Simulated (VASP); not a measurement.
# LaI2 in VASP: electric field gradients with r2SCAN

Aim: the electric field gradients of LaI2 with r2SCAN.

Program: VASP 6.6.1. These are calculated values, not measurements. Logs are shortened: lines on timing, memory, paths and dates and some standing lists are left out, and cuts for length are marked.

## (1) The cell of the first run

The cell holds a slab with vacuum, 3 atoms: a = 4.342 Å, b = 4.342 Å, c = 20.162 Å, α = 90.00°, β = 90.00°, γ = 120.00°.

## (2) Electric field gradients, r2SCAN

Contents of POSCAR:

```
LaI2
1.0
    4.3424080172      0.0000000000      0.0000000000
   -2.1712040086      3.7606356565      0.0000000000
    0.0000000000      0.0000000000     20.1621000000
La I
1 2
Direct
    0.0000000000      0.0000000000      0.5000000000
    0.3333333333      0.6666666667      0.6032160927
    0.3333333333      0.6666666667      0.3967839073
```

Contents of INCAR.step1:

```
SYSTEM = LaI2
ALGO     = Normal         ! electronic algorithm
DIPOL    = 0.5 0.5 0.500
EDIFF    = 1E-5           ! SCF threshold, eV
ENCUT    = 440            ! plane-wave cutoff, eV
GGA      = PE             ! functional
GGA_COMPAT= .FALSE.      
IDIPOL   = 3            
ISMEAR   = -1             ! smearing method
LASPH    = .TRUE.         ! aspherical terms in the spheres
LCHARG   = .FALSE.        ! write CHGCAR
LDIPOL   = .TRUE.       
LMAXMIX  = 6              ! l up to which the mixer works
LREAL    = .FALSE.        ! projectors in reciprocal space
LWAVE    = .TRUE.         ! write WAVECAR
NBANDS   = 20             ! bands
NELM     = 200            ! most SCF steps
NELMDL   = -8           
PREC     = Accurate       ! precision mode
SIGMA    = 0.03           ! smearing width, eV
```

Contents of INCAR.step2:

```
SYSTEM = LaI2
ALGO     = Normal         ! electronic algorithm
DIPOL    = 0.5 0.5 0.500
EDIFF    = 1E-8           ! SCF threshold, eV
ENCUT    = 440            ! plane-wave cutoff, eV
GGA_COMPAT= .FALSE.      
IDIPOL   = 3            
ISIF     = 2              ! what is computed and relaxed
ISMEAR   = -1             ! smearing method
ISTART   = 1            
LASPH    = .TRUE.         ! aspherical terms in the spheres
LCHARG   = .FALSE.        ! write CHGCAR
LDIPOL   = .TRUE.       
LEFG     = .TRUE.       
LMAXMIX  = 6              ! l up to which the mixer works
LMIXTAU  = .TRUE.       
LREAL    = .FALSE.        ! projectors in reciprocal space
LWAVE    = .FALSE.        ! write WAVECAR
METAGGA  = R2SCAN         ! meta-GGA
NBANDS   = 20             ! bands
NELM     = 200            ! most SCF steps
PREC     = Accurate       ! precision mode
SIGMA    = 0.03           ! smearing width, eV
```

Contents of KPOINTS:

```
k-points
0
G
  9 9 1
  0 0 0
```

Potentials or basis: VASP PAW PBE potentials, release 64 (La, I).

Launch:

```bash
cat potpaw_PBE.64/La/POTCAR potpaw_PBE.64/I/POTCAR > POTCAR
cp INCAR.step1 INCAR
mpirun -np 1 vasp_std > vasp.out
cp INCAR.step2 INCAR
mpirun -np 1 vasp_std > vasp.out
```

OUTCAR:

```text
SYSTEM = LaI2
   EDIFF = 1E-8
   ENCUT = 440
   ISIF = 2
   ISMEAR = -1
   ISTART = 1
   LASPH = .TRUE.
   LREAL = .FALSE.
   METAGGA = R2SCAN
   NELM = 200
   PREC = Accurate

 ion  position               nearest neighbor table
   1  0.000  0.000  0.500-   2 3.26   3 3.26   2 3.26   3 3.26   2 3.26   3 3.26
   2  0.333  0.667  0.603-   1 3.26   1 3.26   1 3.26
   3  0.333  0.667  0.397-   1 3.26   1 3.26   1 3.26

  LATTYP: Found a hexagonal cell.
 ALAT       =     4.3424080172
 C/A-ratio  =     4.6430689885

  Lattice vectors:

 A1 = (   4.3424080172,   0.0000000000,   0.0000000000)
 A2 = (  -2.1712040086,   3.7606356565,   0.0000000000)
 A3 = (   0.0000000000,   0.0000000000,  20.1621000000)

Analysis of symmetry for initial positions (statically):
=====================================================================
 Subroutine PRICEL returns:
 Original cell was already a primitive cell.

 Routine SETGRP: Setting up the symmetry group for a
 hexagonal supercell.

 Subroutine GETGRP returns: Found 12 space group operations
 (whereof 12 operations were pure point group operations)
 out of a pool of 24 trial point group operations.

The static configuration has the point symmetry D_3h.

Analysis of symmetry for dynamics (positions and initial velocities):
=====================================================================
 Subroutine PRICEL returns:
 Original cell was already a primitive cell.

 Routine SETGRP: Setting up the symmetry group for a
 hexagonal supercell.

 Subroutine GETGRP returns: Found 12 space group operations
 (whereof 12 operations were pure point group operations)
 out of a pool of 24 trial point group operations.

The dynamic configuration has the point symmetry D_3h.

 Subroutine INISYM returns: Found 12 space group operations
 (whereof 12 operations are pure point group operations),
 and found     1 'primitive' translations

----------------------------------------------------------------------------------------

                                     Primitive cell
[... 126 lines left out ...]
  ext. energy  EPLUGINS =         0.00000000
  ---------------------------------------------------
  free energy    TOTEN  =       -83.58505124 eV

  energy without entropy =      -83.56919497  energy(sigma->0) =      -83.57712311

 E-fermi :  -0.3195     XC(G=0):  -3.5517

 val. band max:       -0.3529480141   @ k =   0.4444   0.1111   0.0000
 cond. band min:      -0.3101115452   @ k =   0.2222   0.2222   0.0000
 fundamental gap:      0.0428364689
 Fermi energy:        -0.3194655693

 k-point     1 :       0.0000    0.0000    0.0000
  band No.  band energies     occupation
      1     -35.2611      2.00000
      2     -18.8062      2.00000
      3     -18.3994      2.00000
      4     -18.3994      2.00000
      5     -14.9003      2.00000
      6     -14.3614      2.00000
[... 265 lines left out ...]
     19       1.2093      0.00000
     20       1.3575      0.00000

------------------------ aborting loop because EDIFF is reached ----------------------------------------

 vacuum level on the upper side and lower side of the slab       (xc-potential included)         0.052         0.052

  FORCE on cell =-STRESS in cart. coord.  units (eV):
  Direction    XX          YY          ZZ          XY          YZ          ZX
  --------------------------------------------------------------------------------------
  -------------------------------------------------------------------------------------
  Total       -0.0125494     -0.0125494     -0.0173529      0.0000000      0.0000000      0.0000000
  in kB       -0.0610668     -0.0610668     -0.0844413      0.0000000      0.0000000      0.0000000
  external PRESSURE =      -0.0688583 kB  Pullay stress =       0.0000000 kB

 VOLUME and BASIS-vectors are now :
 -----------------------------------------------------------------------------
  energy-cutoff  :      440.00
  volume of cell :      329.25
      direct lattice vectors                 reciprocal lattice vectors
     4.342408017  0.000000000  0.000000000     0.230286974  0.132956246  0.000000000
    -2.171204009  3.760635656  0.000000000     0.000000000  0.265912492  0.000000000
     0.000000000  0.000000000 20.162100000     0.000000000  0.000000000  0.049598008

 POSITION                                       TOTAL-FORCE (eV/Angst)
 -----------------------------------------------------------------------------------
      0.00000      0.00000     10.08105        -0.000000     -0.000000      0.000000
     -0.00000      2.50709     12.16210         0.000000      0.000000     -0.002946
     -0.00000      2.50709      8.00000        -0.000000      0.000000      0.002946
 -----------------------------------------------------------------------------------
    total drift:                               -0.000000      0.000000      0.000000

  FREE ENERGIE OF THE ION-ELECTRON SYSTEM (eV)
  ---------------------------------------------------
  free  energy   TOTEN  =       -83.5850512435 eV

  energy  without entropy=      -83.5691949718  energy(sigma->0) =      -83.57712311

 Electric field gradients (V/A^2)
---------------------------------------------------------------------
 ion       V_xx      V_yy      V_zz      V_xy      V_xz      V_yz
---------------------------------------------------------------------
   1       7.782     7.781   -15.563    -0.000     0.000    -0.000
   2      -4.457    -4.456     8.913     0.000     0.000    -0.000
   3      -4.457    -4.456     8.913     0.000    -0.000     0.000
---------------------------------------------------------------------

 Electric field gradients after diagonalization (V/A^2)
 (convention: |V_zz| > |V_xx| > |V_yy|)
----------------------------------------------------------------------
 ion       V_xx      V_yy      V_zz     asymmetry (V_yy - V_xx)/ V_zz
----------------------------------------------------------------------
   1       7.782     7.781   -15.563       0.000
   2      -4.457    -4.456     8.913       0.000
   3      -4.457    -4.456     8.913       0.000
----------------------------------------------------------------------

           NMR quadrupolar parameters

 Cq : quadrupolar parameter    Cq=e*Q*V_zz/h
 eta: asymmetry parameters     (V_yy - V_xx)/ V_zz
 Q  : nuclear electric quadrupole moment in mb (millibarn)
----------------------------------------------------------------------
 ion       Cq(MHz)       eta       Q (mb)
----------------------------------------------------------------------
   1      -0.038       0.000       1.000
   2       0.022       0.000       1.000
   3       0.022       0.000       1.000
----------------------------------------------------------------------

 vacuum level on the upper side and lower side of the slab         3.648         3.648
```

OSZICAR.step1:

```text
N       E                     dE             d eps       ncg     rms          rms(c)
DAV:   1     0.251396972365E+03    0.25140E+03   -0.74549E+03   480   0.864E+02
DAV:   2     0.397776456800E+02   -0.21162E+03   -0.20146E+03   776   0.210E+02
DAV:   3    -0.864961673940E+01   -0.48427E+02   -0.47613E+02   556   0.126E+02
[... 13 lines left out ...]
DAV:  17    -0.120965376172E+02   -0.34206E-03   -0.72673E-05   572   0.351E-02    0.261E-02
DAV:  18    -0.120966866512E+02   -0.14903E-03   -0.37069E-05   684   0.280E-02    0.184E-02
DAV:  19    -0.120967205955E+02   -0.33944E-04   -0.48280E-06   384   0.178E-02    0.254E-03
DAV:  20    -0.120967406904E+02   -0.20095E-04   -0.44701E-06   400   0.127E-02    0.884E-03
DAV:  21    -0.120967487256E+02   -0.80351E-05   -0.80639E-07   284   0.794E-03
   1 F= -.12096749E+02 E0= -.12088488E+02  d E =-.165214E-01
```

It took 20 min on 1 thread of Intel Xeon 8259CL, shared host; peak memory 0.43 GiB.

What came out:

- Free energy: -83.5851 eV
- Band gap on the k mesh: zero (an odd number of electrons rules out a gap without spin polarisation)
- Largest electric field gradient by atom: La -15.6; I +8.9 V/Å²

Forces on the atoms (eV/Å):
```
La   0.000  0.000  0.000
I    0.000  0.000 -0.003
I    0.000  0.000  0.003
```

Levels at points of the mesh, in eV from the Fermi level:
```csv
k point,band 10,band 11,band 12,band 13,band 14,band 15
"(0.00, 0.00, 0.00)",-3.49,-3.37,-3.37,0.38,0.97,1.30
```

Electric field gradients, principal values (V/Å²):
| atom | least | middle | greatest (by size) |
| --- | --- | --- | --- |
| 1 La | 7.781 | 7.782 | -15.563 |
| 2 I | -4.456 | -4.457 | 8.913 |
| 3 I | -4.456 | -4.457 | 8.913 |

Caveat: without QUAD_EFG the Cq values of the log hold for a quadrupole moment of 1 mb, not for the nuclei; the PAW data sets were made with another functional, which shifts forces and pressure a little; spin-orbit coupling is left out, which moves the levels of the heavy elements; an odd number of electrons without spin polarisation forces a metal; a magnetic or distorted state may lie lower.

The gap in the log of VASP goes by the Fermi energy; the results here count the filled bands.